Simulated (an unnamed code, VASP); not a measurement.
## PtSe2 in VASP and in the unnamed code

```
Pt Se
1.0
     3.72400    0.00000    0.00000
    -1.86200    3.22508    0.00000
     0.00000    0.00000    5.06200
Pt Se
1 2
Direct
  0.00000 0.00000 0.00000
  0.66667 0.33333 0.75000
  0.33333 0.66667 0.25000
```

Alike in both runs: task relaxation of cell and atoms; functional revPBE; k mesh 8 × 8 × 5; occupations fermi-dirac, width 0.05 eV; no spin polarisation.

```csv
,VASP,unnamed code
version,VASP 6.6.1,unnamed code
potentials or method,"VASP PAW PBE potentials, release 64 (Pt, Se)",unnamed-code PAW
plane-wave cutoff (eV),600,420
valence electrons in the cell,22,50
```

The unnamed code gave:

| Item | Value |
| --- | --- |
| gap on the k mesh at the Fermi level, each at its own relaxed structure (eV) | 1.32 |
| relaxed volume (Å³/atom) | 33.59 |
| relaxed cell length with the largest relative difference (Å) | 8.181 |

**Question.** Estimate VASP's values.

**Answer.** gap on the k mesh at the Fermi level, each at its own relaxed structure (eV): 1.20; relaxed volume (Å³/atom): 30.70; relaxed cell length with the largest relative difference (Å): 7.478.

VASP's potentials were made for PBE, not for revPBE. One of these differences is far larger than is usual between the two programs; its cause wasn't traced. VASP's potentials hold 22 valence electrons a cell and the unnamed code's 50, so a difference there can come from the potentials and not from the codes.

Neither program's run includes spin-orbit coupling. Noted on VASP's run: the volume moved by over 15 %. Noted on the unnamed code's run: the volume moved by over 15 %; odd divisions of the mesh miss points on the zone boundary, where band edges often lie, so the gap on the mesh can be too wide; the plane-wave basis is chosen anew once the cell has moved, so the energies of steps on either side of that aren't comparable.

Run times:

- unnamed code: 66 s of wall time on 2 threads of an Arm Neoverse V2, started by `dft run input.yaml --threads 2 --pin off --max-ram 5120MiB --backend cpu --events-out ev --progress --plain --runs-dir out`.

Each time is that of a single run on a host shared with other jobs, which can slow it. The unnamed code's time covers its whole relaxation, of 26 steps. The unnamed code was a development build.
